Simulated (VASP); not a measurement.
# H (Im-3m) in VASP: further runs

H is run at these levels: PBE; tasks: single point.

Program: VASP 6.6.1. These are calculated values, not measurements. Logs are shortened: lines on timing, memory, paths and dates and some standing lists are left out, and cuts for length are marked.

## (1) The cell of the first run

The structure is cubic, space group Im-3m (No. 229). Conventional cell: a = 1.780 Å, b = 1.780 Å, c = 1.780 Å, α = 90.00°, β = 90.00°, γ = 90.00°. H (site symmetry m-3m) has 14 H at 1.54 to 1.78 Å within 2.1 Å.

## (2) Single point, PBE (volume scaled by 0.95)

Input file INCAR:

```
ALGO = Normal
EDIFF = 1E-6
ENCUT = 520
GGA = PE
ISIF = 2
ISMEAR = -1
LASPH = True
LCHARG = True
LELF = True
LREAL = False
LVHAR = True
LWAVE = False
NBANDS = 6
NELM = 80
PREC = Accurate
SIGMA = 0.05
```

Input file KPOINTS:

```
k-points
0
Gamma
  20 20 20
```

Input file POSCAR:

```
H
1.0
   -0.8898372706      0.8898372706      0.8898372706
    0.8898372706     -0.8898372706      0.8898372706
    0.8898372706      0.8898372706     -0.8898372706
H
1
Direct
    0.0000000000      0.0000000000      0.0000000000
```

Potentials or basis: VASP PAW PBE potentials, release 64 (H).

The run is started by

```sh
> cat potpaw_PBE.64/H/POTCAR > POTCAR
> mpirun -np 1 vasp_std > vasp.out
```

OUTCAR:

```text
EDIFF = 1E-6
   ENCUT = 520
   GGA = PE
   ISIF = 2
   ISMEAR = -1
   LASPH = True
   LREAL = False
   NELM = 80
   PREC = Accurate

 ion  position               nearest neighbor table
   1  0.000  0.000  0.000-

  LATTYP: Found a body centered cubic cell.
 ALAT       =     1.7796745412

  Lattice vectors:

 A1 = (  -0.8898372706,   0.8898372706,   0.8898372706)
 A2 = (   0.8898372706,  -0.8898372706,   0.8898372706)
 A3 = (   0.8898372706,   0.8898372706,  -0.8898372706)

Analysis of symmetry for initial positions (statically):
=====================================================================
 Subroutine PRICEL returns:
 Original cell was already a primitive cell.

 Routine SETGRP: Setting up the symmetry group for a
 body centered cubic supercell.

 Subroutine GETGRP returns: Found 48 space group operations
 (whereof 48 operations were pure point group operations)
 out of a pool of 48 trial point group operations.

The static configuration has the point symmetry O_h .

Analysis of symmetry for dynamics (positions and initial velocities):
=====================================================================
 Subroutine PRICEL returns:
 Original cell was already a primitive cell.

 Routine SETGRP: Setting up the symmetry group for a
 body centered cubic supercell.

 Subroutine GETGRP returns: Found 48 space group operations
 (whereof 48 operations were pure point group operations)
 out of a pool of 48 trial point group operations.

The dynamic configuration has the point symmetry O_h .

 Subroutine INISYM returns: Found 48 space group operations
 (whereof 48 operations are pure point group operations),
 and found     1 'primitive' translations

----------------------------------------------------------------------------------------

                                     Primitive cell

  volume of cell :       2.8183

  direct lattice vectors                    reciprocal lattice vectors
    -0.889837271  0.889837271  0.889837271     0.000000000  0.561900492  0.561900492
     0.889837271 -0.889837271  0.889837271     0.561900492  0.000000000  0.561900492
     0.889837271  0.889837271 -0.889837271     0.561900492  0.561900492  0.000000000

  length of vectors
     1.541243363  1.541243363  1.541243363     0.794647296  0.794647296  0.794647296

  position of ions in fractional coordinates (direct lattice)
     0.000000000  0.000000000  0.000000000

  ion indices of the primitive-cell ions
[... 66 lines left out ...]
   ISTART =      0    job   : 0-new  1-cont  2-samecut
   ICHARG =      2    charge: 1-file 2-atom 10-const
   ISPIN  =      1    spin polarized calculation?
   LNONCOLLINEAR =      F non collinear calculations
   LSORBIT =      F    spin-orbit coupling
   LASPH  =      T    aspherical Exc in radial PAW
   ENCUT  =  520.0 eV  38.22 Ry    6.18 a.u.   2.87  2.87  2.87*2*pi/ulx,y,z
   NELM   =     80;   NELMIN=  2; NELMDL= -5     # of ELM steps
   EDIFF  = 0.1E-05   stopping-criterion for ELM
   LREAL  =      F    real-space projection
   EDIFFG = 0.1E-04   stopping-criterion for IOM
   NSW    =      0    number of steps for IOM
   IBRION =     -1    ionic relax: 0-MD 1-quasi-New 2-CG
   NFREE  =      0    steps in history (QN), initial steepest desc. (CG)
   ISIF   =      2    stress and relaxation
   ISYM   =      2    0-nonsym 1-usesym 2-fastsym
   POTIM  = 0.5000    time-step for ionic-motion
   TEBEG  =    0.0;   TEEND  =   0.0 temperature during run
   PSTRESS=    0.0 pullay stress
   NELECT =       1.0000    total number of electrons
   NUPDOWN=      -1.0000    fix difference up-down
   EMIN   =  10.00;   EMAX   =-10.00  energy-range for DOS
   EFERMI =   0.00;   METHOD = LEGACY
   ISMEAR =    -1;   SIGMA  =   0.05  broadening in eV -4-tet -1-fermi 0-gaus
   EFERMI_NEDOS =   21; number of points for ismear=-14 and -15
   IALGO  =     38    algorithm
   IMIX   =      4    mixing-type and parameters
     AMIX     =   0.40;   BMIX     =  1.00
     AMIX_MAG =   1.60;   BMIX_MAG =  1.00
  volume/ion in A,a.u.               =       2.82        19.02
  Fermi-wavevector in a.u.,A,eV,Ry     =   1.158984  2.190163 18.275954  1.343245
  Thomas-Fermi vector in A             =   2.295581
   LORBIT       =      0    0 simple, 1 ext, 2 COOP (PROOUT), +10 PAW based schemes
   GGA     = PE    functional components
   LHFCALC =     F    Hartree Fock is set to
   AEXX    =    0.0000 exact exchange contribution
   IVDW    =     0    specifies the selected vdW correction
   LEPSILON=     F    determine dielectric tensor
   LRPA    =     F    only Hartree local field effects (RPA)
 non-spin polarized calculation
  energy-cutoff  :      520.00
  volume of cell :        2.82
 maximum number of plane-waves:        83
   NGX =  5   NGY =  5   NGZ =  5

 number of electron       1.0000000 magnetization

 Free energy of the ion-electron system (eV)
  ---------------------------------------------------
  ext. energy  EPLUGINS =         0.00000000
  ---------------------------------------------------
  free energy    TOTEN  =        -2.13651766 eV

  energy without entropy =       -2.13570845  energy(sigma->0) =       -2.13611306

 E-fermi :   3.2919     XC(G=0): -11.3063

 val. band max:        3.2778938442   @ k =   0.3500   0.1000   0.0500
 cond. band min:       3.3615093435   @ k =  -0.3000   0.4000   0.2000
 fundamental gap:      0.0836154993
 Fermi energy:         3.2919171320

 k-point     1 :       0.0000    0.0000    0.0000
  band No.  band energies     occupation
      1     -13.7430      2.00000
      2      61.9067      0.00000
      3      79.8515      0.00000
      4      79.8515      0.00000
      5      79.8515      0.00000
      6      84.8516      0.00000
[... 199 lines left out ...]
 k-point    24 :       0.2500    0.1000    0.0000
  band No.  band energies     occupation
      1      -4.8369      2.00000
      2      32.6913      0.00000
      3      48.3316      0.00000
      4      59.0026      0.00000
      5      66.8274      0.00000
      6      78.0333      0.00000

 [... further k-points ...]
[... 5 lines left out ...]
  --------------------------------------------------------------------------------------
  -------------------------------------------------------------------------------------
  Total        0.0966909      0.0966909      0.0966909     -0.0000000      0.0000000     -0.0000000
  in kB       54.9673247     54.9673247     54.9673247     -0.0000000      0.0000000     -0.0000000
  external PRESSURE =      54.9673247 kB  Pullay stress =       0.0000000 kB

 VOLUME and BASIS-vectors are now :
 -----------------------------------------------------------------------------
  energy-cutoff  :      520.00
  volume of cell :        2.82
      direct lattice vectors                 reciprocal lattice vectors
    -0.889837271  0.889837271  0.889837271     0.000000000  0.561900492  0.561900492
     0.889837271 -0.889837271  0.889837271     0.561900492  0.000000000  0.561900492
     0.889837271  0.889837271 -0.889837271     0.561900492  0.561900492  0.000000000

 POSITION                                       TOTAL-FORCE (eV/Angst)
 -----------------------------------------------------------------------------------
      0.00000      0.00000      0.00000         0.000000     -0.000000      0.000000
 -----------------------------------------------------------------------------------
    total drift:                               -0.000000      0.000000      0.000000

  FREE ENERGIE OF THE ION-ELECTRON SYSTEM (eV)
  ---------------------------------------------------
  free  energy   TOTEN  =        -2.1365176637 eV

  energy  without entropy=       -2.1357084546  energy(sigma->0) =       -2.13611306
```

It took 2.1 s on 1 thread of AMD EPYC 9R45 (Zen 5), shared host; peak memory 0.07 GiB.

What came out:

* Free energy: -2.1365 eV
* Pressure: 5.5 GPa

Levels at points of the mesh, in eV from the Fermi level:
| k point | band 1 | band 2 |
| --- | --- | --- |
| (0.00, 0.00, 0.00) | -17.03 | 58.61 |
| (0.50, 0.00, 0.00) | 2.41 | 10.78 |
| (0.50, 0.50, 0.50) | 16.20 | 33.16 |

## (3) Single point, PBE (volume scaled by 0.975)

Input file INCAR:

```
SYSTEM = H
PREC = Accurate
ENCUT = 520
EDIFF = 1E-6
ISMEAR = -1
SIGMA = 0.05
LREAL = .False.
LASPH = .True.
NELM = 80
ALGO = Normal
ISIF = 2
LWAVE = .False.
LCHARG = .False.
GGA = PE
NBANDS = 6
```

Input file KPOINTS:

```
regular mesh
0
Gamma
  20 20 20
  0 0 0
```

Input file POSCAR:

```
H
1.0
   -0.8975753744      0.8975753744      0.8975753744
    0.8975753744     -0.8975753744      0.8975753744
    0.8975753744      0.8975753744     -0.8975753744
H
1
Direct
    0.0000000000      0.0000000000      0.0000000000
```

Potentials or basis: VASP PAW PBE potentials, release 64 (H).

The run is started by

```sh
> cat potpaw_PBE.64/H/POTCAR > POTCAR
> mpirun -np 1 vasp_std > vasp.out
```

It took 2 s on 1 thread of AMD EPYC 9R45 (Zen 5), shared host; peak memory 0.07 GiB.

Results (log left out):

| Item | Value |
| --- | --- |
| Free energy | -2.1386 eV |
| Pressure | 2.3 GPa |

Levels at points of the mesh, in eV from the Fermi level:
```
           k point  band 1  band 2
(0.00, 0.00, 0.00)  -16.71   57.46
(0.50, 0.00, 0.00)    2.34   10.68
(0.50, 0.50, 0.50)   15.80   32.65
```
